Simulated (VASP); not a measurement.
# GaSb2 (P1) in VASP: relaxation of cell and atoms with PBE

Aim: the relaxation of cell and atoms of GaSb2 with PBE.

All numbers are computed with VASP 6.6.1; they aren't measurements. Logs are shortened: lines on timing, memory, paths and dates and some standing lists are left out, and cuts for length are marked.

### 1 The cell of the first run

The typed cell holds 6 atoms: a = 4.062 Å, b = 4.041 Å, c = 11.261 Å, α = 89.04°, β = 91.65°, γ = 119.05°.

### 2 Relaxation of cell and atoms, PBE

The input, INCAR:

```
ALGO = Normal
EDIFF = 1E-6
EDIFFG = -0.015
ENCUT = 600
GGA = PE
IBRION = 2
ISIF = 3
ISMEAR = 0
LASPH = T
LCHARG = F
LREAL = F
LWAVE = F
NELM = 80
NSW = 100
PREC = Accurate
SIGMA = 0.1
```

The input, KPOINTS:

```
k-points
0
Gamma
  6 6 2
```

The input, POSCAR:

```
GaSb2
1.0
    4.0615260723      0.0398733968     -0.0585798990
   -1.9962316616      3.5134330535      0.0343299832
   -0.1616866971      0.0160630675     11.2593973745
Ga Sb
2 4
Direct
    0.3540520380      0.6812608728      0.2503800597
    0.6374335498      0.3297129942      0.7450697625
    0.3315572009      0.6641424734      0.5898554300
    0.6710122556      0.3262713550      0.0989676217
    0.3424548104      0.6558728027      0.9093696481
    0.6634901453      0.3427395019      0.4063574781
```

Potentials or basis: VASP PAW PBE potentials, release 64 (Ga_d, Sb).

On the command line:

```
> cat potpaw_PBE.64/Ga_d/POTCAR potpaw_PBE.64/Sb/POTCAR > POTCAR
> mpirun -np 1 vasp_std > vasp.out
```

OUTCAR:

```text
EDIFF = 1E-6
   EDIFFG = -0.015
   ENCUT = 600
   GGA = PE
   IBRION = 2
   ISIF = 3
   ISMEAR = 0
   LASPH = T
   LREAL = F
   NELM = 80
   NSW = 100
   PREC = Accurate

 ion  position               nearest neighbor table
   1  0.354  0.681  0.250-   6 2.83   4 2.84   6 2.93   4 2.93   4 2.94   6 3.05
   2  0.637  0.330  0.745-   3 2.80   5 2.89   3 2.94   5 3.01   3 3.06   5 3.08
   3  0.332  0.664  0.590-   2 2.80   2 2.94   2 3.06   6 3.11   6 3.12   6 3.16   5 3.60
   4  0.671  0.326  0.099-   1 2.84   1 2.93   1 2.94   5 3.10   5 3.19   5 3.24   6 3.46
   5  0.342  0.656  0.909-   2 2.89   2 3.01   2 3.08   4 3.10   4 3.19   4 3.24   3 3.60
   6  0.663  0.343  0.406-   1 2.83   1 2.93   1 3.05   3 3.11   3 3.12   3 3.16   4 3.46

  LATTYP: Found a triclinic cell.
 ALAT       =     4.0621442033
 B/A-ratio  =     0.9948146224
 C/A-ratio  =     2.7720753206
 COS(alpha) =     0.0168275521
 COS(beta)  =     0.0287619025
 COS(gamma) =     0.4854977922

  Lattice vectors:

 A1 = (   4.0615260723,   0.0398733968,  -0.0585798990)
 A2 = (   1.9962316616,  -3.5134330535,  -0.0343299832)
 A3 = (   0.1616866971,  -0.0160630675, -11.2593973745)

Analysis of symmetry for initial positions (statically):
=====================================================================
 Subroutine PRICEL returns:
 Original cell was already a primitive cell.

 Routine SETGRP: Setting up the symmetry group for a
 triclinic supercell.

 Subroutine GETGRP returns: Found  1 space group operations
 (whereof  1 operations were pure point group operations)
 out of a pool of  2 trial point group operations.

The static configuration has the point symmetry C_1 .

Analysis of symmetry for dynamics (positions and initial velocities):
=====================================================================
 Subroutine PRICEL returns:
 Original cell was already a primitive cell.

 Routine SETGRP: Setting up the symmetry group for a
 triclinic supercell.

 Subroutine GETGRP returns: Found  1 space group operations
 (whereof  1 operations were pure point group operations)
 out of a pool of  2 trial point group operations.

The dynamic configuration has the point symmetry C_1 .

 Subroutine INISYM returns: Found  1 space group operations
 (whereof  1 operations are pure point group operations),
 and found     1 'primitive' translations

----------------------------------------------------------------------------------------

                                     Primitive cell

  volume of cell :     161.5328

  direct lattice vectors                    reciprocal lattice vectors
     4.061526072  0.039873397 -0.058579899     0.244895042  0.139109900  0.003318272
    -1.996231662  3.513433054  0.034329983    -0.002785139  0.283043803 -0.000443796
    -0.161686697  0.016063068 11.259397375     0.001282621 -0.000139248  0.088833317

  length of vectors
     4.062144203  4.041080452 11.260569695     0.281666748  0.283057853  0.088842686

  position of ions in fractional coordinates (direct lattice)
     0.354052038  0.681260873  0.250380060
     0.637433550  0.329712994  0.745069763
     0.331557201  0.664142473  0.589855430
     0.671012256  0.326271355  0.098967622
     0.342454810  0.655872803  0.909369648
     0.663490145  0.342739502  0.406357478

  ion indices of the primitive-cell ions
   primitive index   ion index
                 1           1
                 2           2
                 3           3
                 4           4
                 5           5
                 6           6

----------------------------------------------------------------------------------------

 KPOINTS: k-points

Automatic generation of k-mesh.
 Grid dimensions read from file:
 generate k-points for:    6    6    2

 Generating k-lattice:

  Cartesian coordinates                     Fractional coordinates (reciprocal lattice)
     0.040815840  0.023184983  0.000553045     0.166666667  0.000000000  0.000000000
    -0.000464190  0.047173967 -0.000073966    -0.000000000  0.166666667 -0.000000000
     0.000641311 -0.000069624  0.044416659     0.000000000  0.000000000  0.500000000

  Length of vectors
     0.046944458  0.047176309  0.044421343

  Shift w.r.t. Gamma in fractional coordinates (k-lattice)
     0.000000000  0.000000000  0.000000000

 Subroutine IBZKPT returns following result:
 ===========================================

 Found     40 irreducible k-points:

 Following reciprocal coordinates:
            Coordinates               Weight
  0.000000  0.000000  0.000000      1.000000
  0.166667  0.000000  0.000000      2.000000
  0.333333  0.000000  0.000000      2.000000
  0.500000 -0.000000  0.000000      1.000000
 -0.000000  0.166667  0.000000      2.000000
  0.166667  0.166667  0.000000      2.000000
[... 16 lines left out ...]
  0.333333  0.000000  0.500000      2.000000
  0.500000  0.000000  0.500000      1.000000
 [... further k-points ...]
   k-points           NKPTS =     40   k-points in BZ     NKDIM =     40   number of bands    NBANDS=     27
   number of dos      NEDOS =    301   number of ions     NIONS =      6
   total plane-waves  NPLWV =  92160
   dimension x,y,z NGX =    32 NGY =   32 NGZ =   90
   dimension x,y,z NGXF=    64 NGYF=   64 NGZF=  180
   ions per type =               2   4
   NGX,Y,Z   is equivalent  to a cutoff of  13.10, 13.16, 13.29 a.u.
   NGXF,Y,Z  is equivalent  to a cutoff of  26.19, 26.33, 26.57 a.u.
 SYSTEM =  unknown system
   PREC   = accura    normal or accurate (medium, high low for compatibility)
   ISTART =      0    job   : 0-new  1-cont  2-samecut
   ICHARG =      2    charge: 1-file 2-atom 10-const
   ISPIN  =      1    spin polarized calculation?
   LNONCOLLINEAR =      F non collinear calculations
   LSORBIT =      F    spin-orbit coupling
   LASPH  =      T    aspherical Exc in radial PAW
   ENCUT  =  600.0 eV  44.10 Ry    6.64 a.u.   8.11  8.07 22.49*2*pi/ulx,y,z
   NELM   =     80;   NELMIN=  2; NELMDL= -5     # of ELM steps
   EDIFF  = 0.1E-05   stopping-criterion for ELM
   LREAL  =      F    real-space projection
   EDIFFG = -.1E-01   stopping-criterion for IOM
   NSW    =    100    number of steps for IOM
   IBRION =      2    ionic relax: 0-MD 1-quasi-New 2-CG
   NFREE  =      1    steps in history (QN), initial steepest desc. (CG)
   ISIF   =      3    stress and relaxation
   ISYM   =      2    0-nonsym 1-usesym 2-fastsym
   POTIM  = 0.5000    time-step for ionic-motion
   TEBEG  =    0.0;   TEEND  =   0.0 temperature during run
   PSTRESS=    0.0 pullay stress
   NELECT =      46.0000    total number of electrons
   NUPDOWN=      -1.0000    fix difference up-down
   EMIN   =  10.00;   EMAX   =-10.00  energy-range for DOS
   EFERMI =   0.00;   METHOD = LEGACY
   ISMEAR =     0;   SIGMA  =   0.10  broadening in eV -4-tet -1-fermi 0-gaus
   EFERMI_NEDOS =   21; number of points for ismear=-14 and -15
   IALGO  =     38    algorithm
   IMIX   =      4    mixing-type and parameters
     AMIX     =   0.40;   BMIX     =  1.00
     AMIX_MAG =   1.60;   BMIX_MAG =  1.00
  volume/ion in A,a.u.               =      26.92       181.68
  Fermi-wavevector in a.u.,A,eV,Ry     =   1.077062  2.035351 15.783595  1.160062
  Thomas-Fermi vector in A             =   2.212963
   LORBIT       =      0    0 simple, 1 ext, 2 COOP (PROOUT), +10 PAW based schemes
   GGA     = PE    functional components
   LHFCALC =     F    Hartree Fock is set to
   AEXX    =    0.0000 exact exchange contribution
   IVDW    =     0    specifies the selected vdW correction
   LEPSILON=     F    determine dielectric tensor
   LRPA    =     F    only Hartree local field effects (RPA)
 conjugate gradient relaxation of ions
 non-spin polarized calculation
 Gauss-broadening in eV      SIGMA  =   0.10
  energy-cutoff  :      600.00
  volume of cell :      161.53
 maximum number of plane-waves:      5416
   NGX = 17   NGY = 17   NGZ = 45

--------------------------------------- Ionic step        1  -------------------------------------------

 number of electron      46.0000002 magnetization

 Free energy of the ion-electron system (eV)
  ---------------------------------------------------
  ext. energy  EPLUGINS =         0.00000000
  ---------------------------------------------------
  free energy    TOTEN  =       -21.56902816 eV

  energy without entropy =      -21.55787775  energy(sigma->0) =      -21.56345296

------------------------ aborting loop because EDIFF is reached ----------------------------------------

  FORCE on cell =-STRESS in cart. coord.  units (eV):
  Direction    XX          YY          ZZ          XY          YZ          ZX
  --------------------------------------------------------------------------------------
  -------------------------------------------------------------------------------------
  Total        1.0108823      0.7294821     -0.8387982     -1.0292391     -0.4554578      0.9062530
  in kB       10.0265241      7.2354317     -8.3196925    -10.2085974     -4.5174978      8.9887492
  external PRESSURE =       2.9807545 kB  Pullay stress =       0.0000000 kB
[... 101 lines left out ...]
  FREE ENERGIE OF THE ION-ELECTRON SYSTEM (eV)
  ---------------------------------------------------
  free  energy   TOTEN  =       -21.6739277046 eV

  energy  without entropy=      -21.6659028474  energy(sigma->0) =      -21.66991528

[... ionic steps 4 to 24 ...]

--------------------------------------- Ionic step       25  -------------------------------------------

 number of electron      45.9999985 magnetization

------------------------ aborting loop because EDIFF is reached ----------------------------------------
[... 75 lines left out ...]
--------------------------------------- Ionic step       27  -------------------------------------------

 number of electron      45.9999985 magnetization

 Free energy of the ion-electron system (eV)
  ---------------------------------------------------
  ext. energy  EPLUGINS =         0.00000000
  ---------------------------------------------------
  free energy    TOTEN  =       -21.70357484 eV

  energy without entropy =      -21.69403756  energy(sigma->0) =      -21.69880620

 E-fermi :   6.4249     XC(G=0):  -9.7208

 val. band max:        6.2658338297   @ k =  -0.1667   0.3333  -0.0000
 cond. band min:       6.4793559524   @ k =  -0.0000   0.1667   0.0000
 fundamental gap:      0.2135221226
 Fermi energy:         6.4249336865

 k-point     1 :       0.0000    0.0000    0.0000
  band No.  band energies     occupation
      1      -8.5518      2.00000
      2      -8.5517      2.00000
      3      -8.5517      2.00000
      4      -8.5511      2.00000
      5      -8.5511      2.00000
      6      -8.5488      2.00000
[... 709 lines left out ...]
     26       6.8107      0.00000
     27       7.1788      0.00000

 [... further k-points ...]

------------------------ aborting loop because EDIFF is reached ----------------------------------------

  FORCE on cell =-STRESS in cart. coord.  units (eV):
  Direction    XX          YY          ZZ          XY          YZ          ZX
  --------------------------------------------------------------------------------------
  -------------------------------------------------------------------------------------
  Total        0.0015879      0.0097764     -0.0501273     -0.0081928     -0.0245077      0.0065192
  in kB        0.0154594      0.0951785     -0.4880134     -0.0797614     -0.2385945      0.0634679
  external PRESSURE =      -0.1257918 kB  Pullay stress =       0.0000000 kB
[... 21 lines left out ...]
  FREE ENERGIE OF THE ION-ELECTRON SYSTEM (eV)
  ---------------------------------------------------
  free  energy   TOTEN  =       -21.7035748368 eV

  energy  without entropy=      -21.6940375551  energy(sigma->0) =      -21.69880620

 reached required accuracy - stopping structural energy minimisation
```

It took 18 min on 1 thread of Intel Xeon 6975P-C (Granite Rapids), shared host; peak memory 0.43 GiB.

What came out:

- Free energy: -21.7036 eV
- Relaxed volume: 27.43 Å³/atom
- Relaxed cell: a = 4.156 Å, b = 4.154 Å, c = 11.005 Å, α = 89.95°, β = 90.01°, γ = 119.99°
- Space group after relaxing (to 0.1 Å): P6_3/mmc (No. 194)
- Energy gained by relaxing: 22.4 meV/atom
- Ionic steps: 27
- Pressure after relaxing: 0.0 GPa
- Largest force after relaxing: 0.010 eV/Å
- Band gap on the k mesh: zero (bands 23 and 24 overlap by 1.99 eV)

Forces on the atoms (eV/Å):
```
Ga   0.001  0.000 -0.003
Ga  -0.003 -0.004  0.002
Sb   0.000 -0.001  0.002
Sb  -0.001  0.001 -0.002
Sb  -0.006  0.002  0.000
Sb   0.010  0.003  0.001
```

Step by step:
```csv
step,energy change (eV),largest force (eV/Å),pressure (GPa),volume (Å³)
1,0.0000,0.4797,0.30,161.53
2,-0.0670,0.3333,0.08,162.67
3,-0.1049,0.2644,-0.08,164.10
4,-0.1054,0.2581,-0.09,164.26
5,-0.1201,0.1676,0.21,164.10
6,-0.1207,0.1437,0.29,164.06
7,-0.1284,0.0683,-0.21,165.60
8,-0.1285,0.0628,-0.32,165.81
9,-0.1311,0.0594,0.03,164.60
10,-0.1311,0.0591,0.06,164.51
11,-0.1321,0.0459,-0.01,164.58
12,-0.1324,0.0365,-0.05,164.64
13,-0.1332,0.0343,0.09,164.39
14,-0.1332,0.0357,0.09,164.32
15,-0.1333,0.0401,0.16,164.18
16,-0.1333,0.0376,0.10,164.26
17,-0.1339,0.0259,0.00,164.69
18,-0.1340,0.0185,-0.08,164.97
19,-0.1344,0.0196,0.05,164.71
20,-0.1344,0.0199,0.00,164.70
21,-0.1344,0.0204,0.02,164.66
22,-0.1344,0.0214,0.05,164.60
23,-0.1345,0.0143,-0.10,164.78
24,-0.1345,0.0164,-0.01,164.70
25,-0.1345,0.0160,-0.05,164.71
26,-0.1345,0.0084,0.05,164.49
27,-0.1345,0.0103,-0.01,164.57
```

Final structure:
```
Ga Sb
1.0
     4.15619    0.00119   -0.00023
    -2.07755    3.59757    0.00221
    -0.00216    0.00341   11.00465
Ga Sb
2 4
Direct
  0.33234 0.66630 0.25016
  0.66792 0.33398 0.74987
  0.33259 0.66699 0.59026
  0.66761 0.33307 0.09024
  0.33483 0.66651 0.90980
  0.66471 0.33315 0.40968
```

Caveat: spin-orbit coupling is left out, which moves the levels of the heavy elements.

The gap in the log of VASP goes by the Fermi energy; the results here count the filled bands.